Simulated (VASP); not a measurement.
# TePt (F-43m) in VASP: single point with PBE-based screened hybrid with 25 % exact exchange

Aim: the single point of TePt with PBE-based screened hybrid with 25 % exact exchange.

Everything below comes from runs of VASP 6.6.1. Logs are shortened: lines on timing, memory, paths and dates and some standing lists are left out, and cuts for length are marked.

### Step 1. The cell of the first run

It takes space group F-43m (No. 216, cubic). The conventional cell has a = 5.965 Å, b = 5.965 Å, c = 5.965 Å, α = 90.00°, β = 90.00°, γ = 90.00°. Pt (site symmetry -43m) has 4 Te at 2.58 Å within 3.4 Å. Te (site symmetry -43m) has 4 Pt at 2.58 Å within 3.4 Å.

### Step 2. Single point, PBE-based screened hybrid with 25 % exact exchange

Contents of POSCAR:

```
TePt
1.0
    0.0000000000      2.9824395846      2.9824395846
    2.9824395846      0.0000000000      2.9824395846
    2.9824395846      2.9824395846      0.0000000000
Pt Te
1 1
Direct
    0.0000000000      0.0000000000      0.0000000000
    0.2500000000      0.2500000000      0.2500000000
```

Contents of INCAR.step1:

```
SYSTEM = TePt
ALGO = Normal ; EDIFF = 1E-5
ENCUT = 520 ; GGA = PE
ISIF = 2 ; ISMEAR = -1
LASPH = .True. ; LREAL = .False.
LWAVE = .True. ; NBANDS = 15
NELM = 80 ; PREC = Accurate
SIGMA = 0.05
```

Contents of INCAR.step2:

```
SYSTEM = TePt
AEXX = 0.25 ; ALGO = Normal
EDIFF = 1E-6 ; ENCUT = 520
GGA = PE ; HFSCREEN = 0.3
ISIF = 2 ; ISMEAR = -1
ISTART = 1 ; LASPH = .True.
LCHARG = .True. ; LELF = .True.
LHFCALC = .True. ; LREAL = .False.
LVHAR = .True. ; LWAVE = .False.
NBANDS = 15 ; NELM = 80
PREC = Accurate ; PRECFOCK = Normal
SIGMA = 0.05
```

Contents of KPOINTS:

```
k-points
0
Gamma
  4 4 4
  0 0 0
```

Potentials or basis: VASP PAW PBE potentials, release 64 (Pt, Te).

The run is started by

```
$ cat potpaw_PBE.64/Pt/POTCAR potpaw_PBE.64/Te/POTCAR > POTCAR
$ cp INCAR.step1 INCAR
$ mpirun -np 1 vasp_std > vasp.out
$ cp INCAR.step2 INCAR
$ mpirun -np 1 vasp_std > vasp.out
```

OUTCAR:

```text
SYSTEM = TePt
   AEXX = 0.25
   EDIFF = 1E-6
   ENCUT = 520
   GGA = PE
   HFSCREEN = 0.3
   ISIF = 2
   ISMEAR = -1
   ISTART = 1
   LASPH = .True.
   LHFCALC = .True.
   LREAL = .False.
   NELM = 80
   PREC = Accurate
   PRECFOCK = Normal

 ion  position               nearest neighbor table
   1  0.000  0.000  0.000-   2 2.58   2 2.58   2 2.58   2 2.58
   2  0.250  0.250  0.250-   1 2.58   1 2.58   1 2.58   1 2.58

  LATTYP: Found a face centered cubic cell.
 ALAT       =     5.9648791692

  Lattice vectors:

 A1 = (   0.0000000000,   2.9824395846,   2.9824395846)
 A2 = (   2.9824395846,   0.0000000000,   2.9824395846)
 A3 = (   2.9824395846,   2.9824395846,   0.0000000000)

Analysis of symmetry for initial positions (statically):
=====================================================================
 Subroutine PRICEL returns:
 Original cell was already a primitive cell.

 Routine SETGRP: Setting up the symmetry group for a
 face centered cubic supercell.

 Subroutine GETGRP returns: Found 24 space group operations
 (whereof 24 operations were pure point group operations)
 out of a pool of 48 trial point group operations.

The static configuration has the point symmetry T_d .

Analysis of symmetry for dynamics (positions and initial velocities):
=====================================================================
 Subroutine PRICEL returns:
 Original cell was already a primitive cell.

 Routine SETGRP: Setting up the symmetry group for a
 face centered cubic supercell.

 Subroutine GETGRP returns: Found 24 space group operations
 (whereof 24 operations were pure point group operations)
 out of a pool of 48 trial point group operations.

The dynamic configuration has the point symmetry T_d .

 Subroutine INISYM returns: Found 24 space group operations
 (whereof 24 operations are pure point group operations),
 and found     1 'primitive' translations

----------------------------------------------------------------------------------------

                                     Primitive cell

  volume of cell :      53.0573

  direct lattice vectors                    reciprocal lattice vectors
     0.000000000  2.982439585  2.982439585    -0.167647989  0.167647989  0.167647989
     2.982439585  0.000000000  2.982439585     0.167647989 -0.167647989  0.167647989
     2.982439585  2.982439585  0.000000000     0.167647989  0.167647989 -0.167647989

[... 82 lines left out ...]
   EFERMI_NEDOS =   21; number of points for ismear=-14 and -15
   IALGO  =     38    algorithm
   IMIX   =      1    mixing-type and parameters
     AMIX     =   0.40;   BMIX     =  1.00
     AMIX_MAG =   1.60;   BMIX_MAG =  1.00
  volume/ion in A,a.u.               =      26.53       179.02
  Fermi-wavevector in a.u.,A,eV,Ry     =   1.097825  2.074589 16.398014  1.205220
  Thomas-Fermi vector in A             =   2.234192
   LORBIT       =      0    0 simple, 1 ext, 2 COOP (PROOUT), +10 PAW based schemes
   GGA     = PE    functional components
   LHFCALC =     T    Hartree Fock is set to
   PRECFOCK=normal    Normal, Fast or Accurate (Low or Medium for compatibility)
   ENCUT4O =  -1.0   cutoff for four orbital integrals eV
   NKREDX  =     1    reduce k-point grid by
   NKREDY  =     1    reduce k-point grid by
   NKREDZ  =     1    reduce k-point grid by
   AEXX    =    0.2500 exact exchange contribution
   HFSCREEN=    0.3000 screening length (either q_TF or 0.3 A-1)
   HFSCREENC=   0.3000 screening length for correlation (either q_TF or 0.3 A-1)
   ENCUTFOCK=  -1.0 apply spherical cutoff to Coloumb kernel
   IVDW    =     0    specifies the selected vdW correction
   LEPSILON=     F    determine dielectric tensor
   LRPA    =     F    only Hartree local field effects (RPA)
 non-spin polarized calculation
  energy-cutoff  :      520.00
  volume of cell :       53.06
 maximum number of plane-waves:      1459
  NGX = 24; NGY = 24; NGZ = 24

 number of electron      16.0000000 magnetization

 Free energy of the ion-electron system (eV)
  ---------------------------------------------------
  ext. energy  EPLUGINS =         0.00000000
  ---------------------------------------------------
  free energy    TOTEN  =       -10.86591449 eV

  energy without entropy =      -10.84020732  energy(sigma->0) =      -10.85306091

 E-fermi :   5.9974     XC(G=0):  -8.3938

 val. band max:        5.9574245207   @ k =   0.5000   0.2500   0.0000
 cond. band min:       6.1238512746   @ k =   0.2500   0.2500   0.0000
 fundamental gap:      0.1664267540
 Fermi energy:         5.9974093565

 k-point     1 :       0.0000    0.0000    0.0000
  band No.  band energies     occupation
      1      -7.8970      2.00000
      2       0.5262      2.00000
      3       0.5262      2.00000
      4       0.5262      2.00000
      5       2.6535      2.00000
      6       2.6535      2.00000
      7       8.5551      0.00000
      8       9.2689      0.00000
      9       9.2689      0.00000
     10       9.2689      0.00000
     11      12.4267      0.00000
     12      12.4267      0.00000
     13      12.4267      0.00000
     14      15.4799      0.00000
[... 113 lines left out ...]
      2       0.3363      2.00000
      3       0.4602      2.00000
      4       1.6276      2.00000
      5       2.6266      2.00000
      6       2.9987      2.00000
      7       3.4975      2.00000
      8       3.9894      2.00000
      9       5.4073      1.99999
     10      12.8385      0.00000
     11      13.0470      0.00000
     12      13.9593      0.00000
     13      14.3132      0.00000
     14      19.9120      0.00000
     15      19.9655      0.00000

------------------------ aborting loop because EDIFF is reached ----------------------------------------

  FORCE on cell =-STRESS in cart. coord.  units (eV):
  Direction    XX          YY          ZZ          XY          YZ          ZX
  --------------------------------------------------------------------------------------
  -------------------------------------------------------------------------------------
  Total       -0.1151226     -0.1151226     -0.1151226      0.0000000      0.0000000      0.0000000
  in kB       -3.4763705     -3.4763705     -3.4763705      0.0000000      0.0000000      0.0000000
  external PRESSURE =      -3.4763705 kB  Pullay stress =       0.0000000 kB

 VOLUME and BASIS-vectors are now :
 -----------------------------------------------------------------------------
  energy-cutoff  :      520.00
  volume of cell :       53.06
      direct lattice vectors                 reciprocal lattice vectors
     0.000000000  2.982439585  2.982439585    -0.167647989  0.167647989  0.167647989
     2.982439585  0.000000000  2.982439585     0.167647989 -0.167647989  0.167647989
     2.982439585  2.982439585  0.000000000     0.167647989  0.167647989 -0.167647989

 POSITION                                       TOTAL-FORCE (eV/Angst)
 -----------------------------------------------------------------------------------
      0.00000      0.00000      0.00000         0.000000     -0.000000      0.000000
      1.49122      1.49122      1.49122        -0.000000      0.000000     -0.000000
 -----------------------------------------------------------------------------------
    total drift:                               -0.000008     -0.000013     -0.000010

  FREE ENERGIE OF THE ION-ELECTRON SYSTEM (eV)
  ---------------------------------------------------
  free  energy   TOTEN  =       -10.8659144919 eV

  energy  without entropy=      -10.8402073216  energy(sigma->0) =      -10.85306091
```

OUTCAR.step1:

```text
SYSTEM = TePt
   EDIFF = 1E-5
   ENCUT = 520
   GGA = PE
   ISIF = 2
   ISMEAR = -1
   LASPH = .True.
[... 345 lines left out ...]
      0.00000      0.00000      0.00000         0.000000      0.000000      0.000000
      1.49122      1.49122      1.49122        -0.000000     -0.000000     -0.000000
 -----------------------------------------------------------------------------------
    total drift:                               -0.000000     -0.000000     -0.000000

  FREE ENERGIE OF THE ION-ELECTRON SYSTEM (eV)
  ---------------------------------------------------
  free  energy   TOTEN  =        -9.4281683994 eV

  energy  without entropy=       -9.3982132959  energy(sigma->0) =       -9.41319085
```

It took 5.9 min on 1 thread of Intel Xeon Platinum 8259CL at 2.50GHz (Skylake/Cascade Lake), shared host; peak memory 0.28 GiB.

What came out:

| Property | Result |
| --- | --- |
| Free energy | -10.8659 eV |
| Pressure | -0.3 GPa |
| Band gap on the k mesh | zero (bands 8 and 9 overlap by 4.52 eV) |

Levels at points of the mesh, in eV from the Fermi level:
```tsv
k point	band 3	band 4	band 5	band 6	band 7	band 8	band 9	band 10	band 11	band 12
(0.00, 0.00, 0.00)	-5.47	-5.47	-3.34	-3.34	2.56	3.27	3.27	3.27	6.43	6.43
(0.50, 0.00, 0.00)	-5.15	-5.15	-3.20	-3.20	-2.80	1.15	1.15	3.64	7.71	7.71
(0.50, 0.50, 0.00)	-4.34	-4.34	-3.08	-3.02	-2.84	-1.24	-1.24	4.85	4.99	11.68
```

Caveat: the k points lie up to 0.46 Å⁻¹ apart, too coarse for converged energies and pressures of a metal; the PAW data sets were made with another functional, which shifts forces and pressure a little; spin-orbit coupling is left out, which moves the levels of the heavy elements.

The gap in the log of VASP goes by the Fermi energy; the results here count the filled bands.